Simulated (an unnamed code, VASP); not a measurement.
BiS: VASP beside the unnamed code

Contents of INCAR:

```
ALGO = Normal ; EDIFF = 1E-7
EDIFFG = -0.04 ; ENCUT = 600
GGA = PE ; IBRION = 2
ISIF = 3 ; ISMEAR = 0
LASPH = True ; LCHARG = False
LREAL = False ; LWAVE = False
NELM = 80 ; NSW = 90
PREC = Accurate ; SIGMA = 0.1
```

KPOINTS

```
k-points
0
Gamma
  4 4 4
```

File POSCAR:

```
BiS
1.0
    4.0029443400      0.0000000000      0.0000000000
    0.0000000000      4.0029443400      0.0000000000
    0.0000000000      0.0000000000      4.0029443400
Bi S
1 1
Direct
    0.5000000000      0.5000000000      0.5000000000
    0.0000000000      0.0000000000      0.0000000000
```

Input for the unnamed code:

```yaml
crystal:
  lattice:
    - [4.00294434, 0.0, 0.0]
    - [0.0, 4.00294434, 0.0]
    - [0.0, 0.0, 4.00294434]
  atoms:
    - { symbol: Bi, position: [0.5, 0.5, 0.5] }
    - { symbol: S, position: [0.0, 0.0, 0.0] }
basis:
  ecutwfc: 420
kpoints:
  mp_grid: { grid: [4, 4, 4] }
hamiltonian:
  xc: pbe
scf:
  occupations: { method: gaussian, width: 0.1 }
  lower_state_search: "off"
output:
  forces: true
  stress: true
  eigenvalues: true
relax:
  adjacent_minimum: "off"
  f_tol: 0.04
  max_steps: 70
  cell: { stress_tol: 0.4 }
```

Change from the starting cell: species swapped into the ZrIr type (Pm-3m, No. 221).

Alike in both runs: task relaxation of cell and atoms; functional PBE; k mesh 4 × 4 × 4; occupations gaussian, width 0.1 eV; no spin polarisation.

```csv
,VASP,unnamed code
version,VASP 6.6.1,unnamed code
potentials or method,"VASP PAW PBE potentials, release 64 (Bi_d, S), cutoff 600 eV","scalar-relativistic, plane waves, PAW"
valence electrons in the cell,21,21
```

```csv
,VASP,unnamed code,unnamed code less VASP
"gap on the k mesh at the Fermi level, each at its own relaxed structure (eV)",none,none,-
relaxed volume (Å³/atom),23.11,23.02,-0.088
relaxed cell length with the largest relative difference (Å),3.589,3.584,-0.0046
```

A gap of «none» marks a metal or a gap that the smearing closes.

The k mesh is coarse, so the values compare programs but aren't converged. Spin-orbit coupling is off throughout. Noted on VASP's run: the volume moved by over 15 %.

How long it took:

- unnamed code: 3.6 s of wall time on 1 thread of an Arm Neoverse V2, started by `dft run input.yaml --threads 1 --pin off --max-ram 2048MiB --backend cpu --events-out ev --progress --plain --runs-dir out`.

Each run was timed once on a shared host, so it is rough. The unnamed code's time covers its whole relaxation, of 5 steps. The unnamed code was a development build. These times show the scale of the cost.
